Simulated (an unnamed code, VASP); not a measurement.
# One calculation of HfO2, two programs

POSCAR

```
HfO2
1.0
    3.2321279696      0.0000000000      0.0000000000
   -1.6160639848      2.7991049299      0.0000000000
    0.0000000000      0.0000000000     29.2760023432
Hf O
1 2
Direct
    0.0000000000      0.0000000000      0.3074190217
    0.3333333333      0.6666666667      0.3401968248
    0.6666666667      0.3333333333      0.2746412186
```

Contents of INCAR.step1:

```
SYSTEM = HfO2
PREC = Accurate
ENCUT = 520
EDIFF = 1E-5
ISMEAR = 0
SIGMA = 0.01
LREAL = .False.
LASPH = .True.
NELM = 120
ALGO = Normal
ISIF = 2
LWAVE = .True.
LDIPOL = .True.
IDIPOL = 3
DIPOL = 0.5 0.5 0.307
NBANDS = 18
GGA = PE
GGA_COMPAT = .False.
NELMDL = -8
```

The input INCAR.step2:

```
SYSTEM = HfO2
PREC = Accurate
ENCUT = 520
EDIFF = 1E-6
ISMEAR = 0
SIGMA = 0.01
LREAL = .False.
LASPH = .True.
NELM = 120
ALGO = Normal
ISIF = 2
LWAVE = .False.
LCHARG = .True.
LDIPOL = .True.
IDIPOL = 3
DIPOL = 0.5 0.5 0.307
GGA = PE
LHFCALC = .True.
HFSCREEN = 0.2079
PRECFOCK = Normal
LELF = .True.
LVHAR = .True.
LVACPOTAV = .True.
NBANDS = 18
ISTART = 1
GGA_COMPAT = .False.
```

The input KPOINTS:

```
Automatic mesh
0
Gamma
  6 6 1
  0 0 0
```

Input for the unnamed code:

```yaml
crystal:
  lattice:
    - [3.2321279696, 0.0, 0.0]
    - [-1.6160639848, 2.7991049299, 0.0]
    - [0.0, 0.0, 29.2760023432]
  atoms:
    - { symbol: Hf, position: [0.0, 0.0, 0.3074190217] }
    - { symbol: O, position: [0.3333333333, 0.6666666667, 0.3401968248] }
    - { symbol: O, position: [0.6666666667, 0.3333333333, 0.2746412186] }
  periodic: [true, true, false]
kpoints:
  mp_grid: { grid: [6, 6, 1] }
  band_path:
    path:
      - [0.0, 0.0, 0.0]
      - [0.5, 0.0, 0.0]
      - [0.3333333333, 0.3333333333, 0.0]
      - [0.3, 0.0, 0.0]
      - [0.166667, 0.166667, 0.0]
      - [0.0, 0.5, 0.0]
    npoints: 1
hamiltonian:
  xc: hse06
scf:
  occupations: { method: fixed }
  n_extra_bands: 4
output:
  forces: true
  stress: true
  eigenvalues: true
```

Alike in both runs: task single point; functional HSE06; k mesh 6 × 6 × 1; no spin polarisation.

```csv
,VASP,unnamed code
version,VASP 6.6.1,unnamed code
potentials or method,"VASP PAW PBE potentials, release 64 (Hf_pv, O)","plane waves, PAW"
plane-wave cutoff (eV),520,420
occupations,"gaussian, width 0.01 eV",fixed
valence electrons in the cell,22,38
```

```tsv
	VASP	unnamed code	unnamed code less VASP
gap on the k mesh at the Fermi level (eV)	6.55	6.61	+0.053
rms of the force components (eV/Å)	0.162	0.045	-0.1168
```

Atom by atom the forces differ by 0.117 eV/Å (rms over components). VASP's potentials hold 22 valence electrons a cell and the unnamed code's 38, so a difference there can come from the potentials and not from the codes. The unnamed code's warnings: stress exchange threshold loose, stress scf threshold loose.

Spin-orbit coupling is off throughout.

Run times:

- unnamed code: 238 s of wall time on 4 threads of an AMD EPYC (Zen 3), started by `dft run input.yaml --threads 4 --pin off --max-ram 5529MiB --backend cpu --events-out ev --progress --plain --runs-dir out`.

Each time is that of a single run on a shared host, so it is rough. A time includes anything else that the run computed. The unnamed code was a development build. These times show the scale of the cost.
